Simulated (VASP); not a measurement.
Here is a VASP 6.6.1 calculation.

INCAR

```
PREC = Accurate
ENCUT = 520
EDIFF = 1E-7
ISMEAR = 0
SIGMA = 0.05
LREAL = F
LASPH = T
NELM = 60
ALGO = Fast
ISIF = 2
LWAVE = F
LCHARG = F
GGA = PE
NBANDS = 32
```

Contents of KPOINTS:

```
regular mesh
0
Gamma
  6 6 3
```

The input POSCAR:

```
BaSi3
1.0
    3.9147841701     -0.0090406854     -0.0007084594
   -0.0090406854      4.1115047444      0.0004502605
   -0.0014169189      0.0009005210     11.9760424666
Ba Si
2 6
Direct
   -0.0088918705      0.0385986597      0.0426549137
   -0.0035133582     -0.0395393412      0.5427639872
   -0.0078045866      0.5643320478      0.2710733484
    0.4909123506      0.5444624040     -0.1011634355
    0.4885696947     -0.0284228937      0.2790948231
   -0.0043005598      0.4342433350      0.7710753626
    0.4963728255      0.4547722513      0.3988544106
    0.4999434756      0.0276299253      0.7791321904
```

Potentials or basis: VASP PAW PBE potentials, release 64 (Ba_sv, Si).

Run with:

```bash
$ cat potpaw_PBE.64/Ba_sv/POTCAR potpaw_PBE.64/Si/POTCAR > POTCAR
$ mpirun -np 1 vasp_std > vasp.out
```

**Question.** Estimate the largest force.

**Answer.** 0.076 eV/Å.

**Question.** Predict the pressure.

**Answer.** 0.4 GPa.

Stress tensor (GPa, compression positive):
```
0.32 0.03 0.00
0.03 0.37 0.00
0.00 0.00 0.49
```

Run time: the PBE single point behind this (8 atoms in its input) needed 9.1 min (wall time) on one MPI rank of virtual AMD Turin. The host was shared, so the time is rough.
